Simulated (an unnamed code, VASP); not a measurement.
## One calculation of SiNi, two programs

File INCAR:

```
PREC = Accurate
ENCUT = 520
EDIFF = 1E-6
ISMEAR = 0
SIGMA = 0.15
LREAL = False
LASPH = True
NELM = 100
ALGO = Normal
ISIF = 2
LWAVE = False
LCHARG = True
GGA = PS
LELF = True
LVHAR = True
NBANDS = 38
```

Contents of KPOINTS:

```
regular mesh
0
Gamma
  10 10 10
```

Contents of POSCAR:

```
SiNi
1.0
    4.4679769961      0.0000000000      0.0000000000
    0.0000000000      4.4679769961      0.0000000000
    0.0000000000      0.0000000000      4.4679769961
Si Ni
4 4
Direct
    0.8400035479      0.8400035479      0.8400035479
    0.6535354713      0.1535354713      0.3464645287
    0.3464645287      0.6535354713      0.1535354713
    0.1535354713      0.3464645287      0.6535354713
    0.1489904887      0.1489904887      0.1489904887
    0.3510095113      0.8510095113      0.6489904887
    0.6489904887      0.3510095113      0.8510095113
    0.8510095113      0.6489904887      0.3510095113
```

Input for the unnamed code:

```yaml
crystal:
  lattice:
    - [4.4679769961, 0.0, 0.0]
    - [0.0, 4.4679769961, 0.0]
    - [0.0, 0.0, 4.4679769961]
  atoms:
    - { symbol: Si, position: [0.8400035479, 0.8400035479, 0.8400035479] }
    - { symbol: Si, position: [0.6535354713, 0.1535354713, 0.3464645287] }
    - { symbol: Si, position: [0.3464645287, 0.6535354713, 0.1535354713] }
    - { symbol: Si, position: [0.1535354713, 0.3464645287, 0.6535354713] }
    - { symbol: Ni, position: [0.1489904887, 0.1489904887, 0.1489904887] }
    - { symbol: Ni, position: [0.3510095113, 0.8510095113, 0.6489904887] }
    - { symbol: Ni, position: [0.6489904887, 0.3510095113, 0.8510095113] }
    - { symbol: Ni, position: [0.8510095113, 0.6489904887, 0.3510095113] }
basis:
  ecutwfc: 420
kpoints:
  mp_grid: { grid: [10, 10, 10] }
hamiltonian:
  xc: pbesol
scf:
  occupations: { method: gaussian, width: 0.15 }
output:
  forces: true
  stress: true
  eigenvalues: true
  write_density: true
  write_potential: true
  elf: true
  volumetric_format: npy
```

Alike in both runs: task single point; functional PBEsol; k mesh 10 × 10 × 10; occupations gaussian, width 0.15 eV; no spin polarisation.

|  | VASP | unnamed code |
| --- | --- | --- |
| version | VASP 6.6.1 | unnamed code |
| potentials or method | VASP PAW PBE potentials, release 64 (Si, Ni) | scalar-relativistic, plane waves, PAW |
| plane-wave cutoff (eV) | 520 | 420 |
| valence electrons in the cell | 56 | 88 |

|  | VASP | unnamed code | unnamed code less VASP |
| --- | --- | --- | --- |
| gap on the k mesh at the Fermi level (eV) | none | none | - |
| pressure (GPa) | 0.3 | 0.1 | -0.22 |
| traceless stress, the component that is largest in VASP (GPa) | -0.10 | -0.11 | -0.002 |
| rms of the force components (eV/Å) | 0.140 | 0.138 | -0.0022 |

VASP's potentials were made for PBE, not for PBEsol. Atom by atom the forces differ by 0.002 eV/Å (rms over components). A gap of «none» marks a metal or a gap that the smearing closes. The functional is the same, so the differences come from potentials, cutoffs and numerics. VASP's potentials hold 56 valence electrons a cell and the unnamed code's 88, so a difference there can come from the potentials and not from the codes.

How long it took:

- unnamed code: 42 s of wall time on 2 threads of an Intel Xeon Platinum 8259CL (Skylake/Cascade Lake), started by `dft run input.yaml --threads 2 --pin off --max-ram 5120MiB --backend cpu --events-out ev --progress --plain --runs-dir out`.

Each run was timed once on a host shared with other jobs, which can slow it. A run may also have computed things that aren't shown. The unnamed code was a development build.
